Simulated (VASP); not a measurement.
# Si (Fd-3m) in VASP: G0W0 quasiparticle levels with PBE

Aim: the G0W0 quasiparticle levels of Si with PBE.

Everything below comes from runs of VASP 6.6.1. Logs are shortened: lines on timing, memory, paths and dates and some standing lists are left out, and cuts for length are marked.

**1. The cell of the first run**

The structure is cubic, space group Fd-3m (No. 227). The conventional cell has a = 5.444 Å, b = 5.444 Å, c = 5.444 Å, α = 90.00°, β = 90.00°, γ = 90.00°. Si (site symmetry -43m) has 4 Si at 2.36 Å within 3.1 Å.

**2. G0W0 quasiparticle levels, PBE**

File POSCAR:

```
Si
1.0
    0.0000000000      2.7221188956      2.7221188956
    2.7221188956      0.0000000000      2.7221188956
    2.7221188956      2.7221188956      0.0000000000
Si
2
Direct
    0.0000000000      0.0000000000      0.0000000000
    0.2500000000      0.2500000000      0.2500000000
```

File INCAR.step1:

```
ALGO = Normal
EDIFF = 1E-8
ENCUT = 500
GGA = PE
ISMEAR = 0
LASPH = T
LCHARG = F
LREAL = F
LWAVE = T
NELM = 100
PREC = Accurate
SIGMA = 0.01
```

File INCAR.step2:

```
ALGO = Exact
EDIFF = 1E-8
ENCUT = 500
GGA = PE
ISMEAR = 0
ISTART = 1
LASPH = T
LCHARG = F
LOPTICS = T
LREAL = F
LWAVE = T
NBANDS = 172
NELM = 1
PREC = Accurate
SIGMA = 0.01
```

File INCAR.step3:

```
ALGO = EVGW0
EDIFF = 1E-8
ENCUT = 500
ENCUTGW = 150.0
GGA = PE
ISMEAR = 0
ISTART = 1
LASPH = T
LCHARG = F
LREAL = F
LWAVE = F
NBANDS = 172
NBANDSGW = 12
NELMGW = 1
NOMEGA = 96
OMEGAMAX = 20
PREC = Accurate
PRECFOCK = Fast
SIGMA = 0.01
```

File KPOINTS:

```
k-points
0
Gamma
  4 4 4
```

Potentials or basis: VASP PAW PBE potentials, release 64 (Si_GW).

On the command line:

```bash
$ cat potpaw_PBE.64/Si_GW/POTCAR > POTCAR
$ cp INCAR.step1 INCAR
$ mpirun -np 1 vasp_std > vasp.out
$ cp INCAR.step2 INCAR
$ mpirun -np 1 vasp_std > vasp.out
$ cp INCAR.step3 INCAR
$ mpirun -np 1 vasp_std > vasp.out
```

OUTCAR:

```text
EDIFF = 1E-8
   ENCUT = 500
   ENCUTGW = 150.0
   GGA = PE
   ISMEAR = 0
   ISTART = 1
   LASPH = T
   LREAL = F
   NELMGW = 1
   PREC = Accurate
   PRECFOCK = Fast

 ion  position               nearest neighbor table
   1  0.000  0.000  0.000-   2 2.36   2 2.36   2 2.36   2 2.36
   2  0.250  0.250  0.250-   1 2.36   1 2.36   1 2.36   1 2.36

  LATTYP: Found a face centered cubic cell.
 ALAT       =     5.4442377912

  Lattice vectors:

 A1 = (   0.0000000000,   2.7221188956,   2.7221188956)
 A2 = (   2.7221188956,   0.0000000000,   2.7221188956)
 A3 = (   2.7221188956,   2.7221188956,   0.0000000000)

Analysis of symmetry for initial positions (statically):
=====================================================================
 Subroutine PRICEL returns:
 Original cell was already a primitive cell.

 Routine SETGRP: Setting up the symmetry group for a
 face centered cubic supercell.

 Subroutine GETGRP returns: Found 48 space group operations
 (whereof 24 operations were pure point group operations)
 out of a pool of 48 trial point group operations.

The static configuration has the point symmetry T_d .
 The point group associated with its full space group is O_h .

Analysis of symmetry for dynamics (positions and initial velocities):
=====================================================================
 Subroutine PRICEL returns:
 Original cell was already a primitive cell.

 Routine SETGRP: Setting up the symmetry group for a
 face centered cubic supercell.

 Subroutine GETGRP returns: Found 48 space group operations
 (whereof 24 operations were pure point group operations)
 out of a pool of 48 trial point group operations.

The dynamic configuration has the point symmetry T_d .
 The point group associated with its full space group is O_h .

 Subroutine INISYM returns: Found 48 space group operations
 (whereof 24 operations are pure point group operations),
[... 72 lines left out ...]
   ICHARG =      0    charge: 1-file 2-atom 10-const
   ISPIN  =      1    spin polarized calculation?
   LNONCOLLINEAR =      F non collinear calculations
   LSORBIT =      F    spin-orbit coupling
   LASPH  =      T    aspherical Exc in radial PAW
   ENCUT  =  500.0 eV  36.75 Ry    6.06 a.u.   7.02  7.02  7.02*2*pi/ulx,y,z
   NELM   =     60;   NELMIN=  2; NELMDL=  0     # of ELM steps
   EDIFF  = 0.1E-07   stopping-criterion for ELM
   LREAL  =      F    real-space projection
   EDIFFG = 0.1E-06   stopping-criterion for IOM
   NSW    =      0    number of steps for IOM
   IBRION =     -1    ionic relax: 0-MD 1-quasi-New 2-CG
   NFREE  =      0    steps in history (QN), initial steepest desc. (CG)
   ISIF   =      0    stress and relaxation
   ISYM   =      3    0-nonsym 1-usesym 2-fastsym
   POTIM  = 0.5000    time-step for ionic-motion
   TEBEG  =    0.0;   TEEND  =   0.0 temperature during run
   PSTRESS=    0.0 pullay stress
   NELECT =       8.0000    total number of electrons
   NUPDOWN=      -1.0000    fix difference up-down
   EMIN   =  10.00;   EMAX   =-10.00  energy-range for DOS
   EFERMI =   0.00;   METHOD = LEGACY
   ISMEAR =     0;   SIGMA  =   0.01  broadening in eV -4-tet -1-fermi 0-gaus
   EFERMI_NEDOS =   21; number of points for ismear=-14 and -15
   IALGO  =     38    algorithm
   IMIX   =      4    mixing-type and parameters
     AMIX     =   0.40;   BMIX     =  1.00
     AMIX_MAG =   1.60;   BMIX_MAG =  1.00
  volume/ion in A,a.u.               =      20.17       136.12
  Fermi-wavevector in a.u.,A,eV,Ry     =   0.954672  1.804069 12.400344  0.911400
  Thomas-Fermi vector in A             =   2.083440
   LORBIT       =      0    0 simple, 1 ext, 2 COOP (PROOUT), +10 PAW based schemes
   GGA     = PE    functional components
   LHFCALC =     T    Hartree Fock is set to
   PRECFOCK=fast      Normal, Fast or Accurate (Low or Medium for compatibility)
   ENCUT4O =  -1.0   cutoff for four orbital integrals eV
   NKREDX  =     1    reduce k-point grid by
   NKREDY  =     1    reduce k-point grid by
   NKREDZ  =     1    reduce k-point grid by
   AEXX    =    1.0000 exact exchange contribution
   HFSCREEN=    0.0000 screening length (either q_TF or 0.3 A-1)
   HFSCREENC=   0.0000 screening length for correlation (either q_TF or 0.3 A-1)
   ENCUTFOCK=  -1.0 apply spherical cutoff to Coloumb kernel
   IVDW    =     0    specifies the selected vdW correction
   LEPSILON=     F    determine dielectric tensor
   LRPA    =     F    only Hartree local field effects (RPA)
   LRPAFORCE           =     F    calculate RPA forces
   ENCUTGW             = 150.0    cutoff for response function in eV
   ENCUTGWSOFT         = 120.0    soft cutoff for Coulomb kernel in GW response function in eV
   ENCUTLF             =  -1.0    cutoff for local field effects
   NELMGW              =     1    number of iterations in solving QP/BSE equation
   NELMHF              =     1    number of iterations in the inner HF iteration
   NKREDLFX            =     1    NKREDLFY  =   1   NKREDLFZ  =   1
 non-spin polarized calculation
 Gauss-broadening in eV      SIGMA  =   0.01
  energy-cutoff  :      500.00
  volume of cell :       40.34
 maximum number of plane-waves:      1036
  NGX = 16; NGY = 16; NGZ = 16
   NGX = 13   NGY = 13   NGZ = 13
 maximum number of plane-waves:       176

 QP shifts <psi_nk| G(iteration)W_0 |psi_nk>: iteration 1
 for sc-GW calculations column KS-energies equals QP-energies in previous step
 and V_xc(KS)=  KS-energies - (<T + V_ion + V_H > + <T+V_H+V_ion>^1  + <V_x>^1)

 k-point   1 :       0.0000    0.0000    0.0000
  band No.  KS-energies  QP-energies   sigma(KS)   V_xc(KS)     V^pw_x(r,r')   Z            occupation Imag(sigma)

      1      -6.4855      -6.9392     -11.1040     -10.4400     -17.4657       0.6833       2.0000       1.1510
      2       5.4339       4.8933     -12.1102     -11.4007     -13.0141       0.7619       2.0000       0.0248
      3       5.4339       4.8933     -12.1102     -11.4007     -13.0141       0.7619       2.0000       0.0248
      4       5.4339       4.8933     -12.1102     -11.4007     -13.0141       0.7619       2.0000       0.0248
      5       7.9750       8.0747      -9.9516     -10.0839      -5.5639       0.7533       0.0000      -0.0693
      6       7.9750       8.0747      -9.9516     -10.0839      -5.5639       0.7533       0.0000      -0.0693
      7       7.9750       8.0747      -9.9516     -10.0839      -5.5639       0.7533       0.0000      -0.0693
      8       8.7111       8.9259     -10.7585     -11.0471      -5.8606       0.7442       0.0000      -0.0868
      9      13.1330      13.2830      -9.7877      -9.9885      -4.1855       0.7470       0.0000      -0.2161
     10      13.1330      13.2830      -9.7877      -9.9885      -4.1855       0.7470       0.0000      -0.2161
     11      13.3599      13.0970      -8.0473      -7.7047      -2.5874       0.7674       0.0000      -0.2807
     12      16.6356      16.3959      -8.6221      -8.3072      -2.2325       0.7614       0.0000      -0.5919
[... 100 lines left out ...]
      1      -2.2043      -2.6702     -11.6605     -10.9796     -16.0619       0.6842       2.0000       0.4670
      2      -2.2043      -2.6702     -11.6605     -10.9796     -16.0619       0.6842       2.0000       0.4670
      3       1.5999       1.0165     -10.8015     -10.0058     -12.9020       0.7332       2.0000       0.0891
      4       1.5999       1.0165     -10.8015     -10.0058     -12.9020       0.7332       2.0000       0.0891
      5       9.6948       9.6547      -9.6174      -9.5642      -4.8825       0.7544       0.0000      -0.1016
      6       9.6948       9.6547      -9.6174      -9.5642      -4.8825       0.7544       0.0000      -0.1016
      7      10.3947      10.5017      -9.9628     -10.1064      -4.6787       0.7450       0.0000      -0.1472
      8      10.3947      10.5017      -9.9628     -10.1064      -4.6787       0.7450       0.0000      -0.1472
      9      15.9580      16.0112     -10.6175     -10.6908      -3.8805       0.7262       0.0000      -0.5422
     10      15.9580      16.0112     -10.6175     -10.6908      -3.8805       0.7262       0.0000      -0.5422
     11      18.3977      18.4594     -10.3404     -10.4240      -3.3861       0.7381       0.0000      -0.7361
     12      18.3977      18.4594     -10.3404     -10.4240      -3.3861       0.7381       0.0000      -0.7361
```

OUTCAR.step1:

```text
EDIFF = 1E-8
   ENCUT = 500
   GGA = PE
   ISMEAR = 0
   LASPH = T
[... 291 lines left out ...]
 -----------------------------------------------------------------------------------
      0.00000      0.00000      0.00000        -0.000000     -0.000000     -0.000000
      1.36106      1.36106      1.36106         0.000000      0.000000      0.000000
 -----------------------------------------------------------------------------------
    total drift:                                0.000000      0.000000     -0.000000

  FREE ENERGIE OF THE ION-ELECTRON SYSTEM (eV)
  ---------------------------------------------------
  free  energy   TOTEN  =       -10.6555202039 eV

  energy  without entropy=      -10.6555202039  energy(sigma->0) =      -10.65552020
```

Wall time 74 s (1 thread of Intel Xeon 6975P-C (Granite Rapids), shared host); peak memory 0.42 GiB.

What came out:

| Item | Value |
| --- | --- |
| Quasiparticle gap | 1.21 eV |
| Least direct quasiparticle gap | 3.18 eV |
| Band gap of the starting levels on the mesh | 0.71 eV |
| Least direct gap of the starting levels on the mesh | 2.54 eV |

Caveat: the k points lie up to 0.50 Å⁻¹ apart; bands, screening cutoff and mesh are small and nothing is extrapolated, so the quasiparticle values aren't converged.
